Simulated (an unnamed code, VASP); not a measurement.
# Bi2Te3 in VASP and in the unnamed code

```
Bi Te
1.0
     2.21584    1.27931    9.97972
    -2.21584    1.27931    9.97972
     0.00000   -2.55863    9.97972
Bi Te
2 3
Direct
  0.81200 0.81200 0.81200
  0.40200 0.40200 0.40200
  0.61100 0.61100 0.61100
  0.20000 0.20000 0.20000
  0.00000 0.00000 0.00000
```

Change from the starting cell: volume scaled by 1.01.

Alike in both runs: task single point; functional PBE; k mesh 8 × 8 × 8; occupations fermi-dirac, width 0.08 eV; no spin polarisation.

|  | VASP | unnamed code |
| --- | --- | --- |
| version | VASP 6.6.1 | unnamed code |
| potentials or method | VASP PAW PBE potentials, release 64 (Bi_d, Te), cutoff 520 eV | all-electron LAPW, scalar-relativistic |

```csv
,VASP,unnamed code,unnamed code less VASP
pressure (GPa),1.1,1.2,+0.06
"traceless stress, the component that is largest in VASP (GPa)",-0.61,-0.61,+0.007
rms of the force components (eV/Å),0.465,0.462,-0.0026
```

Atom by atom the forces differ by 0.003 eV/Å (rms over components). The unnamed code ran all-electron here, and VASP with PAW potentials.

Spin-orbit coupling is off throughout.

Run times:

- unnamed code: 241 s of wall time on 2 threads of an Intel Xeon Platinum 8259CL (Skylake/Cascade Lake), started by `dft run input.yaml --threads 2 --pin off --max-ram 6144MiB --backend cpu --events-out ev --progress --plain --runs-dir out`.

Each time is that of a single run on a host shared with other jobs, which can slow it. A time includes anything else that the run computed. The unnamed code was a development build. These times show the scale of the cost.
